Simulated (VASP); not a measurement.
Runs of VASP 6.6.1 on MgTl. The structure is that of space group Pm-3m (No. 221), or close to it. The cells are those of the table. 

```csv
cell,gap on the mesh (eV),pressure (GPa)
"a = 3.711 Å, 2 atoms",none,-2.6
"a = 3.640 Å, 2 atoms",none,-0.6
"a = 3.676 Å, 2 atoms",none,(a)
"a = 3.566 Å, 2 atoms",none,2.2
```

Alike in all rows: task single point; level r2SCAN; potentials or basis VASP PAW PBE potentials, release 64 (Mg, Tl_d); no spin polarisation; k mesh 8 × 8 × 8; cutoff (eV) 660; smearing methfessel-paxton 0.05 eV.

Q: Estimate the missing entries.

A: (a) -1.7.

Caveats: the PAW data sets were made with another functional, which shifts forces and pressure a little; spin-orbit coupling is left out, which moves the levels of the heavy elements.

A k mesh can miss the band edges, and the runs leave out spin-orbit coupling on Tl.

A gap of «none» marks levels without a gap at the run's occupations.

Timing: 4 timed runs behind this (r2SCAN single point; inputs of 2 atoms) took 84 s to 2.3 min of wall time each, on one MPI rank of Intel Xeon (Emerald Rapids) or Intel Xeon 8481C. Launch command: `mpirun -np 1 vasp_std > vasp.out`. The hosts were shared with other jobs.
